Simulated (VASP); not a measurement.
A run of VASP 6.6.1 is set up as follows.

File INCAR:

```
SYSTEM = CdSn2O3
PREC = Accurate
ENCUT = 600
EDIFF = 1E-6
ISMEAR = 0
SIGMA = 0.2
LREAL = .FALSE.
LASPH = .TRUE.
NELM = 120
ALGO = Normal
ISIF = 2
LWAVE = .FALSE.
LCHARG = .TRUE.
GGA = PE
LELF = .TRUE.
LVHAR = .TRUE.
NBANDS = 70
GGA_COMPAT = .FALSE.
```

Contents of KPOINTS:

```
regular mesh
0
G
  6 6 4
  0 0 0
```

POSCAR

```
CdSn2O3
1.0
    6.0858645390      0.0000000000      0.0000000000
   -3.0429322695      5.2705132947      0.0000000000
    0.0000000000      0.0000000000      6.1465379286
Cd Sn O
2 4 6
Direct
    1.0000000000      0.0000000000      0.0000000000
    1.0000000000      0.0000000000      0.5000000000
    0.3333333333      0.6666666667      0.2500000000
    0.3333333333      0.6666666667      0.7500000000
    0.6666666667      0.3333333333      0.2500000000
    0.6666666667      0.3333333333      0.7500000000
    0.5000000000      0.0000000000      0.0000000000
    0.5000000000      0.0000000000      0.5000000000
    0.0000000000      0.5000000000      0.0000000000
    0.0000000000      0.5000000000      0.5000000000
    0.5000000000      0.5000000000      0.0000000000
    0.5000000000      0.5000000000      0.5000000000
```

Potentials or basis: VASP PAW PBE potentials, release 64 (Cd, Sn_d, O).

The run is started by

```bash
$ cat potpaw_PBE.64/Cd/POTCAR potpaw_PBE.64/Sn_d/POTCAR potpaw_PBE.64/O/POTCAR > POTCAR
$ mpirun -np 1 vasp_std > vasp.out
```

Task: Estimate the pressure.

Result: 0.2 GPa.

Task: Predict the band gap on the k mesh.

Result: Zero (bands 58 and 59 overlap by 1.46 eV).

Stress tensor (GPa, compression positive):
```
0.22 0.00 0.00
0.00 0.22 0.00
0.00 0.00 0.01
```

Caveat: spin-orbit coupling is left out, which moves the levels of the heavy elements.

Cost: the PBE single point behind this (12 atoms in its input) took 8.5 min on one MPI rank of Intel Xeon (Emerald Rapids). The host was shared with other jobs, which can slow a run.
